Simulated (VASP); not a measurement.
# Si (Ia-3) in VASP: single point with PBE

Aim: the single point of Si with PBE.

All numbers are computed with VASP 6.6.1; they aren't measurements. Logs are shortened: lines on timing, memory, paths and dates and some standing lists are left out, and cuts for length are marked.

### 1 The cell of the first run

The structure is cubic, space group Ia-3 (No. 206). Conventional cell: a = 6.636 Å, b = 6.636 Å, c = 6.636 Å, α = 90.00°, β = 90.00°, γ = 90.00°. Si (site symmetry 3) has 4 Si at 2.34 to 2.39 Å within 3.1 Å.

### 2 Single point, PBE

File INCAR:

```
SYSTEM = Si
  PREC = Accurate
  ENCUT = 520
  EDIFF = 1E-6
  ISMEAR = 0
  SIGMA = 0.1
  LREAL = .False.
  LASPH = .True.
  NELM = 100
  ALGO = Normal
  ISIF = 2
  LWAVE = .False.
  LCHARG = .False.
  GGA = PE
  NBANDS = 26
```

File KPOINTS:

```
Automatic mesh
0
Gamma
  8 8 8
  0 0 0
```

File POSCAR:

```
Si
1.0
   -3.3180000000      3.3180000000      3.3180000000
    3.3180000000     -3.3180000000      3.3180000000
    3.3180000000      3.3180000000     -3.3180000000
Si
8
Direct
    0.2033981741      0.2033981741      0.2033981741
    0.5000000000      0.0000000000      0.2966018259
    0.2966018259      0.5000000000      0.0000000000
    0.0000000000      0.2966018259      0.5000000000
    0.7966018259      0.7966018259      0.7966018259
    0.5000000000      0.0000000000      0.7033981741
    0.7033981741      0.5000000000      0.0000000000
    0.0000000000      0.7033981741      0.5000000000
```

Potentials or basis: VASP PAW PBE potentials, release 64 (Si).

Command:

```
cat potpaw_PBE.64/Si/POTCAR > POTCAR
mpirun -np 1 vasp_std > vasp.out
```

OUTCAR:

```text
SYSTEM = Si
   PREC = Accurate
   ENCUT = 520
   EDIFF = 1E-6
   ISMEAR = 0
   LREAL = .False.
   LASPH = .True.
   NELM = 100
   ISIF = 2
   GGA = PE

 ion  position               nearest neighbor table
   1  0.203  0.203  0.203-   5 2.34   3 2.39   4 2.39   2 2.39
   2  0.500  0.000  0.297-   6 2.34   4 2.39   3 2.39   1 2.39
   3  0.297  0.500  0.000-   7 2.34   2 2.39   1 2.39   4 2.39
   4  0.000  0.297  0.500-   8 2.34   2 2.39   1 2.39   3 2.39
   5  0.797  0.797  0.797-   1 2.34   6 2.39   7 2.39   8 2.39
   6  0.500  0.000  0.703-   2 2.34   7 2.39   8 2.39   5 2.39
   7  0.703  0.500  0.000-   3 2.34   6 2.39   8 2.39   5 2.39
   8  0.000  0.703  0.500-   4 2.34   6 2.39   5 2.39   7 2.39

  LATTYP: Found a body centered cubic cell.
 ALAT       =     6.6360000000

  Lattice vectors:

 A1 = (  -3.3180000000,   3.3180000000,   3.3180000000)
 A2 = (   3.3180000000,  -3.3180000000,   3.3180000000)
 A3 = (   3.3180000000,   3.3180000000,  -3.3180000000)

Analysis of symmetry for initial positions (statically):
=====================================================================
 Subroutine PRICEL returns:
 Original cell was already a primitive cell.

 Routine SETGRP: Setting up the symmetry group for a
 body centered cubic supercell.

 Subroutine GETGRP returns: Found 24 space group operations
 (whereof  6 operations were pure point group operations)
 out of a pool of 48 trial point group operations.

The static configuration has the point symmetry S_6 .
 The point group associated with its full space group is T_h .

Analysis of symmetry for dynamics (positions and initial velocities):
=====================================================================
 Subroutine PRICEL returns:
 Original cell was already a primitive cell.

 Routine SETGRP: Setting up the symmetry group for a
 body centered cubic supercell.

 Subroutine GETGRP returns: Found 24 space group operations
 (whereof  6 operations were pure point group operations)
 out of a pool of 48 trial point group operations.

The dynamic configuration has the point symmetry S_6 .
 The point group associated with its full space group is T_h .

 Subroutine INISYM returns: Found 24 space group operations
 (whereof  6 operations are pure point group operations),
 and found     1 'primitive' translations

----------------------------------------------------------------------------------------

                                     Primitive cell

  volume of cell :     146.1131
[... 108 lines left out ...]
   ISYM   =      2    0-nonsym 1-usesym 2-fastsym
   POTIM  = 0.5000    time-step for ionic-motion
   TEBEG  =    0.0;   TEEND  =   0.0 temperature during run
   PSTRESS=    0.0 pullay stress
   NELECT =      32.0000    total number of electrons
   NUPDOWN=      -1.0000    fix difference up-down
   EMIN   =  10.00;   EMAX   =-10.00  energy-range for DOS
   EFERMI =   0.00;   METHOD = LEGACY
   ISMEAR =     0;   SIGMA  =   0.10  broadening in eV -4-tet -1-fermi 0-gaus
   EFERMI_NEDOS =   21; number of points for ismear=-14 and -15
   IALGO  =     38    algorithm
   IMIX   =      4    mixing-type and parameters
     AMIX     =   0.40;   BMIX     =  1.00
     AMIX_MAG =   1.60;   BMIX_MAG =  1.00
  volume/ion in A,a.u.               =      18.26       123.25
  Fermi-wavevector in a.u.,A,eV,Ry     =   0.986798  1.864779 13.248960  0.973771
  Thomas-Fermi vector in A             =   2.118206
   LORBIT       =      0    0 simple, 1 ext, 2 COOP (PROOUT), +10 PAW based schemes
   GGA     = PE    functional components
   LHFCALC =     F    Hartree Fock is set to
   AEXX    =    0.0000 exact exchange contribution
   IVDW    =     0    specifies the selected vdW correction
   LEPSILON=     F    determine dielectric tensor
   LRPA    =     F    only Hartree local field effects (RPA)
 non-spin polarized calculation
 Gauss-broadening in eV      SIGMA  =   0.10
  energy-cutoff  :      520.00
  volume of cell :      146.11
 maximum number of plane-waves:      3997
 NGX is ok and might be reduce to    48

 number of electron      32.0000000 magnetization

 Free energy of the ion-electron system (eV)
  ---------------------------------------------------
  ext. energy  EPLUGINS =         0.00000000
  ---------------------------------------------------
  free energy    TOTEN  =       -42.13097612 eV

  energy without entropy =      -42.12683200  energy(sigma->0) =      -42.12890406

 E-fermi :   7.1185     XC(G=0):  -9.9683

 val. band max:        7.0990609591   @ k =   0.5000   0.5000   0.3750
 cond. band min:       7.2194819960   @ k =  -0.3750  -0.3750   0.1250
 fundamental gap:      0.1204210369
 Fermi energy:         7.1185153618

 k-point     1 :       0.0000    0.0000    0.0000
  band No.  band energies     occupation
      1      -5.5778      2.00000
      2      -1.2257      2.00000
      3      -0.8589      2.00000
      4      -0.8589      2.00000
      5      -0.8589      2.00000
      6       0.6687      2.00000
[... 685 lines left out ...]
     25      11.0896      0.00000
     26      11.6660      0.00000

 [... further k-points ...]

------------------------ aborting loop because EDIFF is reached ----------------------------------------

  FORCE on cell =-STRESS in cart. coord.  units (eV):
  Direction    XX          YY          ZZ          XY          YZ          ZX
  --------------------------------------------------------------------------------------
  -------------------------------------------------------------------------------------
  Total        0.7390573      0.7390573      0.7390573     -0.0000000     -0.0000000     -0.0000000
  in kB        8.1040021      8.1040021      8.1040021     -0.0000000     -0.0000000     -0.0000000
  external PRESSURE =       8.1040021 kB  Pullay stress =       0.0000000 kB

 VOLUME and BASIS-vectors are now :
 -----------------------------------------------------------------------------
  energy-cutoff  :      520.00
  volume of cell :      146.11
      direct lattice vectors                 reciprocal lattice vectors
    -3.318000000  3.318000000  3.318000000     0.000000000  0.150693189  0.150693189
     3.318000000 -3.318000000  3.318000000     0.150693189  0.000000000  0.150693189
     3.318000000  3.318000000 -3.318000000     0.150693189  0.150693189  0.000000000

 POSITION                                       TOTAL-FORCE (eV/Angst)
 -----------------------------------------------------------------------------------
      0.67488      0.67488      0.67488        -0.001406     -0.001406     -0.001406
     -0.67488      2.64312      0.67488         0.001406      0.001406     -0.001406
      0.67488     -0.67488      2.64312        -0.001406      0.001406      0.001406
      2.64312      0.67488     -0.67488         0.001406     -0.001406      0.001406
      2.64312      2.64312      2.64312         0.001406      0.001406      0.001406
      0.67488      3.99288     -0.67488        -0.001406     -0.001406      0.001406
     -0.67488      0.67488      3.99288         0.001406     -0.001406     -0.001406
      3.99288     -0.67488      0.67488        -0.001406      0.001406     -0.001406
 -----------------------------------------------------------------------------------
    total drift:                               -0.000000      0.000000     -0.000000

  FREE ENERGIE OF THE ION-ELECTRON SYSTEM (eV)
  ---------------------------------------------------
  free  energy   TOTEN  =       -42.1309761206 eV

  energy  without entropy=      -42.1268320037  energy(sigma->0) =      -42.12890406
```

OSZICAR:

```text
N       E                     dE             d eps       ncg     rms          rms(c)
DAV:   1     0.594180117421E+02    0.59418E+02   -0.12132E+04  1820   0.102E+03
DAV:   2    -0.380616701234E+02   -0.97480E+02   -0.90077E+02  2256   0.145E+02
DAV:   3    -0.426966489233E+02   -0.46350E+01   -0.45405E+01  2404   0.286E+01
DAV:   4    -0.427669649908E+02   -0.70316E-01   -0.70107E-01  2284   0.442E+00
DAV:   5    -0.427682182110E+02   -0.12532E-02   -0.12522E-02  2366   0.540E-01    0.939E+00
DAV:   6    -0.422806501107E+02    0.48757E+00   -0.34166E-01  2252   0.249E+00    0.559E+00
DAV:   7    -0.421361326554E+02    0.14452E+00   -0.47412E-01  2302   0.285E+00    0.679E-01
DAV:   8    -0.421313081265E+02    0.48245E-02   -0.82288E-02  2176   0.134E+00    0.384E-01
DAV:   9    -0.421315720291E+02   -0.26390E-03   -0.49912E-03  2270   0.382E-01    0.196E-01
DAV:  10    -0.421310187683E+02    0.55326E-03   -0.86495E-04  2242   0.153E-01    0.583E-02
DAV:  11    -0.421309791199E+02    0.39648E-04   -0.42740E-04  2264   0.849E-02    0.339E-02
DAV:  12    -0.421309787430E+02    0.37693E-06   -0.45617E-05  2186   0.320E-02    0.257E-02
DAV:  13    -0.421309762561E+02    0.24869E-05   -0.29456E-06  1984   0.825E-03    0.938E-03
DAV:  14    -0.421309761206E+02    0.13550E-06   -0.11524E-06  1186   0.482E-03
   1 F= -.42130976E+02 E0= -.42128904E+02  d E =-.414412E-02
```

Run time: 2.9 min. Hardware: 1 thread of Intel Xeon Platinum 8259CL at 2.50GHz (Skylake/Cascade Lake), shared host; peak memory 0.34 GiB.

What came out:

```
Free energy            : -42.1310 eV
Pressure               : 0.8 GPa
Band gap on the k mesh : zero (bands 16 and 17 overlap by 0.19 eV)
```

Forces in eV/Å, atoms in the order of the input:
```
Si  -0.001 -0.001 -0.001
Si   0.001  0.001 -0.001
Si  -0.001  0.001  0.001
Si   0.001 -0.001  0.001
Si   0.001  0.001  0.001
Si  -0.001 -0.001  0.001
Si   0.001 -0.001 -0.001
Si  -0.001  0.001 -0.001
```

Levels at points of the mesh, in eV from the Fermi level:
```
           k point  band 13  band 14  band 15  band 16  band 17  band 18  band 19  band 20
(0.00, 0.00, 0.00)    -4.08    -1.46    -1.46    -0.84     1.70     1.70     1.70     3.70
(0.50, 0.00, 0.00)    -2.15    -2.15    -1.32    -1.32     0.40     0.40     2.03     2.03
(0.50, 0.50, 0.50)    -2.60    -0.59     0.17     0.17     0.17     2.81     2.88     2.88
```

Caveat: semilocal functionals underestimate gaps, and a narrow one can read as zero.

The gap in the log of VASP goes by the Fermi energy; the results here count the filled bands.